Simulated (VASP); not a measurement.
Here is a VASP 6.6.1 calculation.

The input POSCAR:

```
Si
1.0
   10.8600000000      0.0000000000      0.0000000000
    0.0000000000     10.8600000000      0.0000000000
    0.0000000000      0.0000000000     10.8600000000
Si
64
Direct
    0.0015600000      0.0017100000     -0.0038400000
    0.0034500000      0.2461900000      0.2516200000
    0.2475500000     -0.0007300000      0.2534200000
    0.2471800000      0.2539900000     -0.0025000000
    0.1281700000      0.1247000000      0.1222300000
    0.1270000000      0.3710800000      0.3782200000
    0.3713100000      0.1263100000      0.3769500000
    0.3739500000      0.3785800000      0.1212800000
    0.0039600000     -0.0022300000      0.4990100000
    0.0000300000      0.2470000000      0.7539700000
    0.2460300000      0.0030100000      0.7499600000
    0.2509900000      0.2522300000      0.4960400000
    0.1287200000      0.1214200000      0.6260600000
    0.1230500000      0.3736900000      0.8786900000
    0.3717900000      0.1289200000      0.8729900000
    0.3777800000      0.3753000000      0.6218300000
    0.0025000000      0.4960100000      0.0028200000
   -0.0034200000      0.7507300000      0.2524400000
    0.2483800000      0.5038100000      0.2465500000
    0.2538400000      0.7482900000     -0.0015500000
    0.1256300000      0.6216400000      0.1288600000
    0.1210000000      0.8775800000      0.3755600000
    0.3754000000      0.6277000000      0.3710000000
    0.3788900000      0.8717200000      0.1254700000
   -0.0014100000      0.4981400000      0.5038800000
   -0.0035300000      0.7537500000      0.7485300000
    0.2523200000      0.5008900000      0.7465000000
    0.2529400000      0.7460200000      0.5023700000
    0.1219300000      0.6251400000      0.6278900000
    0.1228600000      0.8789500000      0.8718800000
    0.3786300000      0.6238400000      0.8729100000
    0.3762100000      0.8713500000      0.6286500000
    0.4960600000      0.0021000000      0.0011400000
    0.4998100000      0.2531100000      0.2460500000
    0.7539900000     -0.0029000000      0.2498700000
    0.7491700000      0.2476400000      0.0039800000
    0.6212300000      0.1285100000      0.1241000000
    0.6268000000      0.3764600000      0.3712500000
    0.8783100000      0.1211200000      0.3768600000
    0.8723400000      0.3745400000      0.1282700000
    0.4973800000      0.0040000000      0.4972900000
    0.5033300000      0.2494300000      0.7474300000
    0.7517600000     -0.0038500000      0.7533700000
    0.7462100000      0.2515600000      0.5017000000
    0.6242100000      0.1284500000      0.6211900000
    0.6289900000      0.3725500000      0.8742800000
    0.8747600000      0.1221800000      0.8789900000
    0.8710700000      0.3781800000      0.6246900000
    0.5012500000      0.5020000000     -0.0039200000
    0.5036100000      0.7463100000      0.2513200000
    0.7478200000      0.4989500000      0.2535800000
    0.7469600000      0.7539600000     -0.0022400000
    0.6279700000      0.6250200000      0.1220000000
    0.6272800000      0.8710300000      0.3780100000
    0.8714500000      0.6260000000      0.3772200000
    0.8736400000      0.8787100000      0.1214200000
    0.5039000000      0.4980500000      0.4987000000
    0.5003600000      0.7467900000      0.7539200000
    0.7460000000      0.5027800000      0.7502900000
    0.7506700000      0.7524900000      0.4960100000
    0.6288200000      0.6215800000      0.6257400000
    0.6233400000      0.8733900000      0.8788000000
    0.8716000000      0.6288400000      0.8732800000
    0.8775300000      0.8756200000      0.6216400000
```

INCAR.step1

```
SYSTEM = Si
PREC = Accurate
ENCUT = 520
EDIFF = 1E-5
ISMEAR = 0
SIGMA = 0.01
LREAL = Auto
LASPH = .True.
NELM = 80
ALGO = Normal
ISIF = 2
LWAVE = .True.
LCHARG = .False.
NBANDS = 166
GGA = PE
NCORE = 4
```

INCAR.step2

```
SYSTEM = Si
PREC = Accurate
ENCUT = 520
EDIFF = 1E-7
ISMEAR = 0
SIGMA = 0.01
LREAL = Auto
LASPH = .True.
NELM = 80
ALGO = Normal
ISIF = 2
LWAVE = .False.
LCHARG = .False.
GGA = PE
LHFCALC = .True.
HFSCREEN = 0.2079
PRECFOCK = Fast
NBANDS = 166
ISTART = 1
NCORE = 4
```

The input KPOINTS:

```
Automatic mesh
0
Gamma
  1 1 1
  0 0 0
```

Potentials or basis: VASP PAW PBE potentials, release 64 (Si).

The run is started by

```console
$ cat potpaw_PBE.64/Si/POTCAR > POTCAR
$ cp INCAR.step1 INCAR
$ mpirun -np 4 vasp_gam > vasp.out
$ cp INCAR.step2 INCAR
$ mpirun -np 4 vasp_gam > vasp.out
```

Task: What does it give for the band gap on the k mesh?

Result: 1.26 eV.

Task: What does it give for the largest force?

Result: 1.447 eV/Å.

Forces in eV/Å, atoms in the order of the input:
```
Si   0.065 -0.187  0.731
Si  -0.338  0.225 -0.195
Si   0.440 -0.149 -0.663
Si   0.587 -0.383  0.438
Si  -0.144 -0.057  0.210
Si  -0.490  1.019 -0.745
Si   0.465  0.121 -0.912
Si   0.036  0.040  0.057
Si  -0.378  0.569  0.583
Si  -0.292  0.241 -0.606
Si   1.052 -0.698  0.111
Si   0.096 -0.451  1.214
Si  -0.634  1.016 -0.612
Si   0.230  0.438 -1.060
Si   0.257 -0.171  0.044
Si  -0.077 -0.091  0.134
Si  -0.903  0.764 -0.112
Si   0.058 -0.041 -0.514
Si   0.485 -0.958  0.970
Si  -0.627  0.112  0.061
Si  -0.541  1.071 -0.779
Si   0.848 -1.063  0.040
Si   0.093 -0.733  0.580
Si  -0.474  0.300  0.425
Si   0.132  0.236 -0.541
Si   0.329 -0.335  0.183
Si  -0.357 -0.374  0.530
Si  -0.637  0.554 -0.290
Si   0.263  0.017 -0.213
Si   0.355 -0.735  0.355
Si  -0.680 -0.123  0.092
Si  -0.075  0.642 -0.190
Si   0.135  0.057 -0.280
Si  -0.533 -0.054  0.510
Si  -0.853  0.553  0.116
Si   0.265  0.266 -0.373
Si   0.388 -0.868  0.419
Si  -0.540 -0.613  0.479
Si  -0.404  0.489  0.079
Si   0.501 -0.229  0.157
Si   0.290 -0.817  0.474
Si  -0.433  0.218  0.255
Si  -0.403  0.404 -0.620
Si   0.826 -0.032 -0.749
Si   0.181 -1.010  0.649
Si  -0.410  0.124  0.164
Si  -0.268  0.396 -0.391
Si   0.254 -0.622  0.647
Si   0.309 -0.474  0.242
Si   0.155  0.415 -0.394
Si   0.512  0.570 -0.738
Si   0.613 -0.400  0.508
Si  -0.179 -0.185  0.303
Si  -0.619  0.989 -0.732
Si   0.556 -0.426 -0.190
Si   0.509 -0.534  0.017
Si  -0.368  0.502 -0.299
Si   0.561  0.270 -0.651
Si   0.835 -0.503  0.314
Si   0.091 -0.536  1.262
Si  -0.674  0.950 -0.513
Si  -0.459  0.611 -0.520
Si   0.476 -0.445  0.431
Si  -0.455  0.121  0.101
```

Caveat: the k points lie up to 0.58 Å⁻¹ apart; the PAW data sets were made with another functional, which shifts forces and pressure a little. A k mesh can miss the band edges.

Run time: the HSE06 single point behind this (64 atoms in its input) took 12 min of wall time on 4 MPI ranks of virtual AMD Turin. The host was shared with other jobs.
